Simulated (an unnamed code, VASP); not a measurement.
One calculation of LuPd2O2, two programs

```xyz
5
Lattice="-2.1394 2.1394 4.2146 2.1394 -2.1394 4.2146 2.1394 2.1394 -4.2146" Properties=species:S:1:pos:R:3 pbc="T T T"
Lu    0.0000    0.0000    4.2146
Pd    0.0000    0.0000    7.0674
Pd    0.0000    0.0000    1.3618
O     0.0000    2.1394    0.0000
O     2.1394    0.0000    0.0000
```

Alike in both runs: task single point; functional PBE; k mesh 6 × 6 × 6; occupations gaussian, width 0.1 eV; collinear spin.

|  | VASP | unnamed code |
| --- | --- | --- |
| version | VASP 6.6.1 | unnamed code |
| potentials or method | VASP PAW PBE potentials, release 64 (Lu, Pd_sv_GW, O) | scalar-relativistic, plane waves, PAW |
| plane-wave cutoff (eV) | 700 | 420 |
| valence electrons in the cell | 73 | 73 |

```tsv
	VASP	unnamed code	unnamed code less VASP
gap on the k mesh at the Fermi level (eV)	none	none	-
pressure (GPa)	0.3	-0.2	-0.43
traceless stress, the component that is largest in VASP (GPa)	-0.28	0.18	+0.460
rms of the force components (eV/Å)	0.005	0.001	-0.0041
net moment per atom (μB)	0.00	0.00	0.000
```

Atom by atom the forces differ by 0.004 eV/Å (rms over components). A gap of «none» marks a metal or a gap that the smearing closes. The functional is the same, so the differences come from potentials, cutoffs and numerics. The unnamed code's warnings: seeded moment not kept.

Neither program's run includes spin-orbit coupling.

Cost of the runs:

- unnamed code: 29 s of wall time on 1 thread of an Arm Neoverse V2, started by `dft run input.yaml --threads 1 --pin off --max-ram 2560MiB --backend cpu --events-out ev --progress --plain --runs-dir out`.

Each run was timed once on a shared host, so it is rough. A run may also have computed things that aren't shown. The unnamed code was a development build. These times show the scale of the cost.
